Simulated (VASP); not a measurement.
# GePt (Pnma) in VASP: further runs

Runs on GePt. Level: PBE. Tasks: single point.

Everything below comes from runs of VASP 6.6.1. Logs are shortened: lines on timing, memory, paths and dates and some standing lists are left out, and cuts for length are marked.

### 1 The cell of the first run

Symmetry: Pnma, No. 62, orthorhombic system. Conventional cell: a = 5.829 Å, b = 3.744 Å, c = 6.190 Å, α = 90.00°, β = 90.00°, γ = 90.00°. Ge (site symmetry m) has 6 Pt at 2.51 to 2.70 Å and 2 Ge at 3.07 Å within 3.3 Å. Within 3.3 Å of Pt (site symmetry m) lie 6 Ge at 2.51 to 2.70 Å and 4 Pt at 3.00 to 3.04 Å.

### 2 Single point, PBE

Contents of INCAR:

```
PREC = Accurate
ENCUT = 520
EDIFF = 1E-6
ISMEAR = 0
SIGMA = 0.1
LREAL = F
LASPH = T
NELM = 80
ALGO = Normal
ISIF = 2
LWAVE = F
LCHARG = F
GGA = PE
NBANDS = 58
KPAR = 4
```

Contents of KPOINTS:

```
regular mesh
0
Gamma
  6 10 6
```

Contents of POSCAR:

```
GePt
1.0
    5.8287276082      0.0000000000      0.0000000000
    0.0000000000      3.7441997041      0.0000000000
    0.0000000000      0.0000000000      6.1899043600
Ge Pt
4 4
Direct
    0.8131775252      0.7500000000      0.5874996775
    0.1868224748      0.2500000000      0.4125003225
    0.3131775252      0.7500000000      0.9125003225
    0.6868224748      0.2500000000      0.0874996775
    0.0017196711      0.7500000000      0.1929919046
    0.9982803289      0.2500000000      0.8070080954
    0.5017196711      0.7500000000      0.3070080954
    0.4982803289      0.2500000000      0.6929919046
```

Potentials or basis: VASP PAW PBE potentials, release 64 (Ge_d, Pt).

Run with:

```
cat potpaw_PBE.64/Ge_d/POTCAR potpaw_PBE.64/Pt/POTCAR > POTCAR
mpirun -np 4 vasp_std > vasp.out
```

OUTCAR:

```text
PREC = Accurate
   ENCUT = 520
   EDIFF = 1E-6
   ISMEAR = 0
   LREAL = F
   LASPH = T
   NELM = 80
   ISIF = 2
   GGA = PE

 ion  position               nearest neighbor table
   1  0.813  0.750  0.587-   7 2.51   6 2.55   6 2.55   5 2.68   8 2.70   8 2.70
   2  0.187  0.250  0.413-   8 2.51   5 2.55   5 2.55   6 2.68   7 2.70   7 2.70
   3  0.313  0.750  0.913-   5 2.51   8 2.55   8 2.55   7 2.68   6 2.70   6 2.70
   4  0.687  0.250  0.087-   6 2.51   7 2.55   7 2.55   8 2.68   5 2.70   5 2.70
   5  0.002  0.750  0.193-   3 2.51   2 2.55   2 2.55   1 2.68   4 2.70   4 2.70   7 3.00   7 3.00
                             6 3.04   6 3.04
   6  0.998  0.250  0.807-   4 2.51   1 2.55   1 2.55   2 2.68   3 2.70   3 2.70   8 3.00   8 3.00
                             5 3.04   5 3.04
   7  0.502  0.750  0.307-   1 2.51   4 2.55   4 2.55   3 2.68   2 2.70   2 2.70   5 3.00   5 3.00
                             8 3.04   8 3.04
   8  0.498  0.250  0.693-   2 2.51   3 2.55   3 2.55   4 2.68   1 2.70   1 2.70   6 3.00   6 3.00
                             7 3.04   7 3.04

  LATTYP: Found a simple orthorhombic cell.
 ALAT       =     3.7441997041
 B/A-ratio  =     1.5567352355
 C/A-ratio  =     1.6531982397

  Lattice vectors:

 A1 = (   0.0000000000,  -3.7441997041,   0.0000000000)
 A2 = (   5.8287276082,   0.0000000000,   0.0000000000)
 A3 = (   0.0000000000,   0.0000000000,   6.1899043600)

Analysis of symmetry for initial positions (statically):
=====================================================================
 Subroutine PRICEL returns:
 Original cell was already a primitive cell.

 Routine SETGRP: Setting up the symmetry group for a
 simple orthorhombic supercell.

 Subroutine GETGRP returns: Found  8 space group operations
 (whereof  2 operations were pure point group operations)
 out of a pool of  8 trial point group operations.

The static configuration has the point symmetry S_2 .
 The point group associated with its full space group is D_2h.

Analysis of symmetry for dynamics (positions and initial velocities):
=====================================================================
 Subroutine PRICEL returns:
 Original cell was already a primitive cell.

 Routine SETGRP: Setting up the symmetry group for a
 simple orthorhombic supercell.

 Subroutine GETGRP returns: Found  8 space group operations
 (whereof  2 operations were pure point group operations)
 out of a pool of  8 trial point group operations.

The dynamic configuration has the point symmetry S_2 .
 The point group associated with its full space group is D_2h.

[... 117 lines left out ...]
   ISYM   =      2    0-nonsym 1-usesym 2-fastsym
   POTIM  = 0.5000    time-step for ionic-motion
   TEBEG  =    0.0;   TEEND  =   0.0 temperature during run
   PSTRESS=    0.0 pullay stress
   NELECT =      96.0000    total number of electrons
   NUPDOWN=      -1.0000    fix difference up-down
   EMIN   =  10.00;   EMAX   =-10.00  energy-range for DOS
   EFERMI =   0.00;   METHOD = LEGACY
   ISMEAR =     0;   SIGMA  =   0.10  broadening in eV -4-tet -1-fermi 0-gaus
   EFERMI_NEDOS =   21; number of points for ismear=-14 and -15
   IALGO  =     38    algorithm
   IMIX   =      4    mixing-type and parameters
     AMIX     =   0.40;   BMIX     =  1.00
     AMIX_MAG =   1.60;   BMIX_MAG =  1.00
  volume/ion in A,a.u.               =      16.89       113.95
  Fermi-wavevector in a.u.,A,eV,Ry     =   1.460920  2.760738 29.038728  2.134286
  Thomas-Fermi vector in A             =   2.577312
   LORBIT       =      0    0 simple, 1 ext, 2 COOP (PROOUT), +10 PAW based schemes
   GGA     = PE    functional components
   LHFCALC =     F    Hartree Fock is set to
   AEXX    =    0.0000 exact exchange contribution
   IVDW    =     0    specifies the selected vdW correction
   LEPSILON=     F    determine dielectric tensor
   LRPA    =     F    only Hartree local field effects (RPA)
 non-spin polarized calculation
 Gauss-broadening in eV      SIGMA  =   0.10
  energy-cutoff  :      520.00
  volume of cell :      135.09
 maximum number of plane-waves:      3676
 NGX is ok and might be reduce to    48

 number of electron      95.9999964 magnetization

 Free energy of the ion-electron system (eV)
  ---------------------------------------------------
  ext. energy  EPLUGINS =         0.00000000
  ---------------------------------------------------
  free energy    TOTEN  =       -46.18573907 eV

  energy without entropy =      -46.17490153  energy(sigma->0) =      -46.18032030

 E-fermi :   9.0868     XC(G=0): -12.2100

 val. band max:        9.0698486087   @ k =   0.1667   0.5000   0.1667
 cond. band min:       9.1004015369   @ k =   0.5000   0.2000   0.3333
 fundamental gap:      0.0305529282
 Fermi energy:         9.0867986350

 k-point     1 :       0.0000    0.0000    0.0000
  band No.  band energies     occupation
      1     -16.0302      2.00000
      2     -16.0232      2.00000
      3     -16.0231      2.00000
      4     -16.0202      2.00000
      5     -16.0098      2.00000
      6     -15.9998      2.00000
[... 1453 lines left out ...]
     57      15.3367      0.00000
     58      15.3367      0.00000

 [... further k-points ...]

------------------------ aborting loop because EDIFF is reached ----------------------------------------

  FORCE on cell =-STRESS in cart. coord.  units (eV):
  Direction    XX          YY          ZZ          XY          YZ          ZX
  --------------------------------------------------------------------------------------
  -------------------------------------------------------------------------------------
  Total       -0.0427714     -0.0509173     -0.0459575      0.0000000      0.0000000      0.0000000
  in kB       -0.5072795     -0.6038919     -0.5450679      0.0000000      0.0000000      0.0000000
  external PRESSURE =      -0.5520798 kB  Pullay stress =       0.0000000 kB

 VOLUME and BASIS-vectors are now :
 -----------------------------------------------------------------------------
  energy-cutoff  :      520.00
  volume of cell :      135.09
      direct lattice vectors                 reciprocal lattice vectors
     5.828727608  0.000000000  0.000000000     0.171564030  0.000000000  0.000000000
     0.000000000  3.744199704  0.000000000     0.000000000  0.267079771  0.000000000
     0.000000000  0.000000000  6.189904360     0.000000000  0.000000000  0.161553385

 POSITION                                       TOTAL-FORCE (eV/Angst)
 -----------------------------------------------------------------------------------
      4.73979      2.80815      3.63657         0.002714      0.000000      0.000772
      1.08894      0.93605      2.55334        -0.002714     -0.000000     -0.000772
      1.82543      2.80815      5.64829         0.002714      0.000000     -0.000772
      4.00330      0.93605      0.54161        -0.002714     -0.000000      0.000772
      0.01002      2.80815      1.19460        -0.002483      0.000000      0.000877
      5.81870      0.93605      4.99530         0.002483      0.000000     -0.000877
      2.92439      2.80815      1.90035        -0.002483     -0.000000     -0.000877
      2.90434      0.93605      4.28955         0.002483      0.000000      0.000877
 -----------------------------------------------------------------------------------
    total drift:                                0.000000     -0.000000      0.000000

  FREE ENERGIE OF THE ION-ELECTRON SYSTEM (eV)
  ---------------------------------------------------
  free  energy   TOTEN  =       -46.1857390661 eV

  energy  without entropy=      -46.1749015315  energy(sigma->0) =      -46.18032030
```

OSZICAR:

```text
N       E                     dE             d eps       ncg     rms          rms(c)
DAV:   1     0.123605063601E+04    0.12361E+04   -0.41546E+04 15018   0.417E+03
DAV:   2     0.191693103494E+03   -0.10444E+04   -0.99917E+03 11136   0.112E+03
DAV:   3    -0.284181928425E+02   -0.22011E+03   -0.20647E+03 11676   0.250E+02
DAV:   4    -0.473329279430E+02   -0.18915E+02   -0.18213E+02 13354   0.811E+01
DAV:   5    -0.479584848439E+02   -0.62556E+00   -0.62173E+00 12572   0.151E+01    0.194E+01
DAV:   6    -0.464216618918E+02    0.15368E+01   -0.68787E+00 13740   0.125E+01    0.930E+00
DAV:   7    -0.462372641388E+02    0.18440E+00   -0.63344E-01 13780   0.625E+00    0.487E+00
DAV:   8    -0.461876216295E+02    0.49643E-01   -0.15283E-01 14020   0.221E+00    0.603E-01
DAV:   9    -0.461859874377E+02    0.16342E-02   -0.14817E-02 14380   0.117E+00    0.321E-01
DAV:  10    -0.461857365942E+02    0.25084E-03   -0.33660E-03 14874   0.575E-01    0.632E-02
DAV:  11    -0.461857368897E+02   -0.29554E-06   -0.24907E-04 12144   0.117E-01    0.219E-02
DAV:  12    -0.461857400133E+02   -0.31235E-05   -0.28048E-05 14878   0.541E-02    0.839E-03
DAV:  13    -0.461857390661E+02    0.94715E-06   -0.13382E-06  7244   0.786E-03
   1 F= -.46185739E+02 E0= -.46180320E+02  d E =-.108375E-01
```

stdout:

```text
POSCAR found type information on POSCAR GePt
 POSCAR found :  2 types and       8 ions
 scaLAPACK will be used
 LDA part: xc-table for (Slater+PW92), standard interpolation
 POSCAR, INCAR and KPOINTS ok, starting setup
 FFT: planning ... GRIDC
 FFT: planning ... GRID_SOFT
 FFT: planning ... GRID
 WAVECAR not read
 entering main loop
```

It took 2.2 min on 4 MPI ranks of Intel Xeon Platinum 8259CL at 2.50GHz (Skylake/Cascade Lake), shared host; peak memory 0.64 GiB.

Results:

```yaml
Free_energy: -46.1857 eV
Pressure: -0.1 GPa
Band_gap_on_the_k_mesh: zero (bands 48 and 49 overlap by 1.36 eV)
```

Forces on the atoms (eV/Å):
```
Ge   0.003  0.000  0.001
Ge  -0.003  0.000 -0.001
Ge   0.003  0.000 -0.001
Ge  -0.003  0.000  0.001
Pt  -0.002  0.000  0.001
Pt   0.002  0.000 -0.001
Pt  -0.002  0.000 -0.001
Pt   0.002  0.000  0.001
```

Levels at points of the mesh, in eV from the Fermi level:
| k point | band 45 | band 46 | band 47 | band 48 | band 49 | band 50 | band 51 | band 52 |
| --- | --- | --- | --- | --- | --- | --- | --- | --- |
| (0.00, 0.00, 0.00) | -2.37 | -1.38 | -1.28 | -0.91 | 0.65 | 0.77 | 2.97 | 3.21 |
| (0.50, 0.00, 0.00) | -2.37 | -2.37 | -0.04 | -0.04 | 1.37 | 1.37 | 2.24 | 2.24 |
| (0.00, 0.50, 0.00) | -2.40 | -2.40 | -1.52 | -1.52 | -0.16 | -0.16 | 2.00 | 2.00 |
| (0.50, 0.50, 0.00) | -1.80 | -1.80 | -1.80 | -1.80 | 0.55 | 0.55 | 0.55 | 0.55 |
| (0.00, 0.00, 0.50) | -1.76 | -1.76 | -0.02 | -0.02 | 1.10 | 1.10 | 1.81 | 1.81 |
| (0.50, 0.00, 0.50) | -1.30 | -1.30 | 0.70 | 0.70 | 1.70 | 1.70 | 2.62 | 2.62 |
| (0.00, 0.50, 0.50) | -2.37 | -2.37 | -2.07 | -2.07 | 0.48 | 0.48 | 0.95 | 0.95 |
| (0.50, 0.50, 0.50) | -2.35 | -2.35 | -2.35 | -2.35 | 2.38 | 2.38 | 2.38 | 2.38 |

Caveat: spin-orbit coupling is left out, which moves the levels of the heavy elements.

### 3 Single point, PBE

Contents of INCAR:

```
SYSTEM = GePt
  PREC = Accurate
  ENCUT = 520
  EDIFF = 1E-7
  ISMEAR = -1
  SIGMA = 0.15
  LREAL = .False.
  LASPH = .True.
  NELM = 60
  ALGO = Normal
  ISIF = 2
  LWAVE = .False.
  LCHARG = .False.
  GGA = PE
  NBANDS = 58
  KPAR = 4
```

Contents of KPOINTS:

```
regular mesh
0
Gamma
  6 10 6
  0 0 0
```

Contents of POSCAR:

```
GePt
1.0
    5.8172754360      0.0000000000      0.0000000000
    0.0000000000      3.7542265231      0.0000000000
    0.0000000000      0.0000000000      6.1911004855
Ge Pt
4 4
Direct
    0.8131891766      0.7500000000      0.5879170027
    0.1868108234      0.2500000000      0.4120829973
    0.3131891766      0.7500000000      0.9120829973
    0.6868108234      0.2500000000      0.0879170027
    0.0018330640      0.7500000000      0.1931133633
    0.9981669360      0.2500000000      0.8068866367
    0.5018330640      0.7500000000      0.3068866367
    0.4981669360      0.2500000000      0.6931133633
```

Potentials or basis: VASP PAW PBE potentials, release 64 (Ge_d, Pt).

Run with:

```
cat potpaw_PBE.64/Ge_d/POTCAR potpaw_PBE.64/Pt/POTCAR > POTCAR
mpirun -np 4 vasp_std > vasp.out
```

OUTCAR:

```text
SYSTEM = GePt
   PREC = Accurate
   ENCUT = 520
   EDIFF = 1E-7
   ISMEAR = -1
   LREAL = .False.
   LASPH = .True.
   NELM = 60
   ISIF = 2
   GGA = PE

 ion  position               nearest neighbor table
   1  0.813  0.750  0.588-   7 2.51   6 2.55   6 2.55   5 2.68   8 2.70   8 2.70
   2  0.187  0.250  0.412-   8 2.51   5 2.55   5 2.55   6 2.68   7 2.70   7 2.70
   3  0.313  0.750  0.912-   5 2.51   8 2.55   8 2.55   7 2.68   6 2.70   6 2.70
   4  0.687  0.250  0.088-   6 2.51   7 2.55   7 2.55   8 2.68   5 2.70   5 2.70
   5  0.002  0.750  0.193-   3 2.51   2 2.55   2 2.55   1 2.68   4 2.70   4 2.70   7 2.99   7 2.99
                             6 3.04   6 3.04
   6  0.998  0.250  0.807-   4 2.51   1 2.55   1 2.55   2 2.68   3 2.70   3 2.70   8 2.99   8 2.99
                             5 3.04   5 3.04
   7  0.502  0.750  0.307-   1 2.51   4 2.55   4 2.55   3 2.68   2 2.70   2 2.70   5 2.99   5 2.99
                             8 3.04   8 3.04
   8  0.498  0.250  0.693-   2 2.51   3 2.55   3 2.55   4 2.68   1 2.70   1 2.70   6 2.99   6 2.99
                             7 3.04   7 3.04

  LATTYP: Found a simple orthorhombic cell.
 ALAT       =     3.7542265231
 B/A-ratio  =     1.5495270198
 C/A-ratio  =     1.6491014720
[... 204 lines left out ...]
      1     -16.0363      2.00000
      2     -16.0296      2.00000
      3     -16.0291      2.00000
      4     -16.0263      2.00000
      5     -16.0164      2.00000
      6     -16.0061      2.00000
[... 1453 lines left out ...]
     57      15.3355      0.00000
     58      15.3355      0.00000

 [... further k-points ...]

------------------------ aborting loop because EDIFF is reached ----------------------------------------

  FORCE on cell =-STRESS in cart. coord.  units (eV):
  Direction    XX          YY          ZZ          XY          YZ          ZX
  --------------------------------------------------------------------------------------
  -------------------------------------------------------------------------------------
  Total       -0.0210271     -0.0278936     -0.0237777      0.0000000      0.0000000      0.0000000
  in kB       -0.2491623     -0.3305277     -0.2817552      0.0000000      0.0000000      0.0000000
  external PRESSURE =      -0.2871484 kB  Pullay stress =       0.0000000 kB

 VOLUME and BASIS-vectors are now :
 -----------------------------------------------------------------------------
  energy-cutoff  :      520.00
  volume of cell :      135.21
      direct lattice vectors                 reciprocal lattice vectors
     5.817275436  0.000000000  0.000000000     0.171901780  0.000000000  0.000000000
     0.000000000  3.754226523  0.000000000     0.000000000  0.266366452  0.000000000
     0.000000000  0.000000000  6.191100485     0.000000000  0.000000000  0.161522172

 POSITION                                       TOTAL-FORCE (eV/Angst)
 -----------------------------------------------------------------------------------
      4.73055      2.81567      3.63985         0.001451     -0.000000      0.001610
      1.08673      0.93856      2.55125        -0.001451     -0.000000     -0.001610
      1.82191      2.81567      5.64680         0.001451     -0.000000     -0.001610
      3.99537      0.93856      0.54430        -0.001451     -0.000000      0.001610
      0.01066      2.81567      1.19558        -0.002847      0.000000     -0.000485
      5.80661      0.93856      4.99552         0.002847     -0.000000      0.000485
      2.91930      2.81567      1.89997        -0.002847     -0.000000      0.000485
      2.89797      0.93856      4.29113         0.002847      0.000000     -0.000485
 -----------------------------------------------------------------------------------
    total drift:                                0.000000      0.000000      0.000000

  FREE ENERGIE OF THE ION-ELECTRON SYSTEM (eV)
  ---------------------------------------------------
  free  energy   TOTEN  =       -46.2627182248 eV

  energy  without entropy=      -46.0886922460  energy(sigma->0) =      -46.17570524
```

stdout:

```text
POSCAR found type information on POSCAR GePt
 POSCAR found :  2 types and       8 ions
 scaLAPACK will be used
 LDA part: xc-table for (Slater+PW92), standard interpolation
 POSCAR, INCAR and KPOINTS ok, starting setup
 FFT: planning ... GRIDC
 FFT: planning ... GRID_SOFT
 FFT: planning ... GRID
 WAVECAR not read
 entering main loop
```

Wall time 2.6 min (4 MPI ranks of Intel Xeon Platinum 8259CL at 2.50GHz (Skylake/Cascade Lake), shared host); peak memory 0.64 GiB.

Results:

```yaml
Free_energy: -46.2627 eV
Pressure: 0.0 GPa
Band_gap_on_the_k_mesh: zero (bands 48 and 49 overlap by 1.38 eV)
```

Forces in eV/Å, atoms in the order of the input:
```
Ge   0.001  0.000  0.002
Ge  -0.001  0.000 -0.002
Ge   0.001  0.000 -0.002
Ge  -0.001  0.000  0.002
Pt  -0.003  0.000  0.000
Pt   0.003  0.000  0.000
Pt  -0.003  0.000  0.000
Pt   0.003  0.000  0.000
```

Levels at points of the mesh, in eV from the Fermi level:
```csv
k point,band 44,band 45,band 46,band 47,band 48,band 49,band 50,band 51,band 52,band 53
"(0.00, 0.00, 0.00)",-2.53,-2.34,-1.36,-1.30,-0.88,0.68,0.79,2.96,3.20,3.36
"(0.50, 0.00, 0.00)",-2.54,-2.35,-2.35,-0.01,-0.01,1.36,1.36,2.26,2.26,4.01
"(0.00, 0.50, 0.00)",-2.52,-2.40,-2.40,-1.51,-1.51,-0.14,-0.14,2.02,2.02,2.16
"(0.50, 0.50, 0.00)",-2.75,-1.78,-1.78,-1.78,-1.78,0.55,0.55,0.55,0.55,4.08
"(0.00, 0.00, 0.50)",-2.72,-1.72,-1.72,0.00,0.00,1.09,1.09,1.81,1.81,4.08
"(0.50, 0.00, 0.50)",-2.74,-1.28,-1.28,0.73,0.73,1.73,1.73,2.63,2.63,2.64
"(0.00, 0.50, 0.50)",-2.54,-2.35,-2.35,-2.04,-2.04,0.52,0.52,0.96,0.96,1.69
"(0.50, 0.50, 0.50)",-2.82,-2.34,-2.34,-2.34,-2.34,2.40,2.40,2.40,2.40,2.99
```

Caveat: spin-orbit coupling is left out, which moves the levels of the heavy elements.

The gap in the log of VASP goes by the Fermi energy; the results here count the filled bands.